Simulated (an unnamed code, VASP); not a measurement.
SnO2: VASP beside the unnamed code

The input POSCAR:

```
SnO2
1.0
    0.0000000000      2.5334669716      2.6094709807
    2.5334669716      0.0000000000      2.6094709807
    2.5334669716      2.5334669716      0.0000000000
Sn O
1 2
Direct
    0.0000000000      0.0000000000      0.0000000000
    0.2500000000      0.2500000000      0.2500000000
    0.7500000000      0.7500000000      0.7500000000
```

INCAR.step1

```
SYSTEM = SnO2
  PREC = Accurate
  ENCUT = 520
  EDIFF = 1E-5
  ISMEAR = -1
  SIGMA = 0.02
  LREAL = .False.
  LASPH = .True.
  NELM = 120
  ALGO = Normal
  ISIF = 2
  LWAVE = .True.
  LCHARG = .False.
  NBANDS = 20
  GGA = PE
  GGA_COMPAT = .False.
  KPAR = 4
```

INCAR.step2

```
SYSTEM = SnO2
  PREC = Accurate
  ENCUT = 520
  EDIFF = 1E-6
  ISMEAR = -1
  SIGMA = 0.02
  LREAL = .False.
  LASPH = .True.
  NELM = 120
  ALGO = Normal
  ISIF = 2
  LWAVE = .False.
  LCHARG = .False.
  GGA = PE
  LHFCALC = .True.
  HFSCREEN = 0.2079
  PRECFOCK = Normal
  NBANDS = 20
  ISTART = 1
  GGA_COMPAT = .False.
  KPAR = 4
```

File KPOINTS:

```
Automatic mesh
0
Gamma
  6 6 6
  0 0 0
```

Input for the unnamed code:

```yaml
crystal:
  lattice:
    - [0.0, 2.5334669716, 2.6094709807]
    - [2.5334669716, 0.0, 2.6094709807]
    - [2.5334669716, 2.5334669716, 0.0]
  atoms:
    - { symbol: Sn, position: [0.0, 0.0, 0.0] }
    - { symbol: O, position: [0.25, 0.25, 0.25] }
    - { symbol: O, position: [0.75, 0.75, 0.75] }
kpoints:
  mp_grid: { grid: [6, 6, 6] }
  band_path:
    path:
      - [0.0, 0.0, 0.0]
      - [0.5, 0.0, 0.5]
      - [0.625, 0.25, 0.625]
      - [0.375, 0.375, 0.75]
      - [0.5, 0.5, 0.5]
      - [0.5, 0.25, 0.75]
      - [0.25, -0.25, -0.5]
    npoints: 1
hamiltonian:
  xc: hse06
scf:
  occupations: { method: fermi_dirac, width: 0.02 }
  n_extra_bands: 4
output:
  forces: true
  stress: true
  eigenvalues: true
```

Change from the starting cell: uniaxial_z strain +3.0%.

Alike in both runs: task single point; functional HSE06; k mesh 6 × 6 × 6; occupations fermi-dirac, width 0.02 eV; no spin polarisation.

|  | VASP | unnamed code |
| --- | --- | --- |
| version | VASP 6.6.1 | unnamed code |
| potentials or method | VASP PAW PBE potentials, release 64 (Sn_d, O) | plane waves, PAW |
| plane-wave cutoff (eV) | 520 | 420 |
| valence electrons in the cell | 26 | 26 |

The unnamed code gave:

| Property | Result |
| --- | --- |
| gap on the k mesh at the Fermi level (eV) | 1.22 |
| pressure (GPa) | -8.9 |
| traceless stress, the component that is largest in VASP (GPa) | -9.38 |

**Question.** What did VASP give for the same quantities?

**Answer.** gap on the k mesh at the Fermi level (eV): 1.21; pressure (GPa): -8.1; traceless stress, the component that is largest in VASP (GPa): -9.37.

With one functional, cell and mesh, what is left measures potentials, basis and numerics. The unnamed code's warnings: stress exchange threshold loose, stress scf threshold loose.

How long it took:

- unnamed code: 44 s of wall time on 4 threads of an Intel Xeon at 2.7 GHz, started by `dft run input.yaml --threads 4 --pin off --max-ram 4608MiB --backend cpu --events-out ev --progress --plain --runs-dir out`.

Each run was timed once on a host shared with other jobs, which can slow it. A time includes anything else that the run computed. The unnamed code was a development build. These times show the scale of the cost.
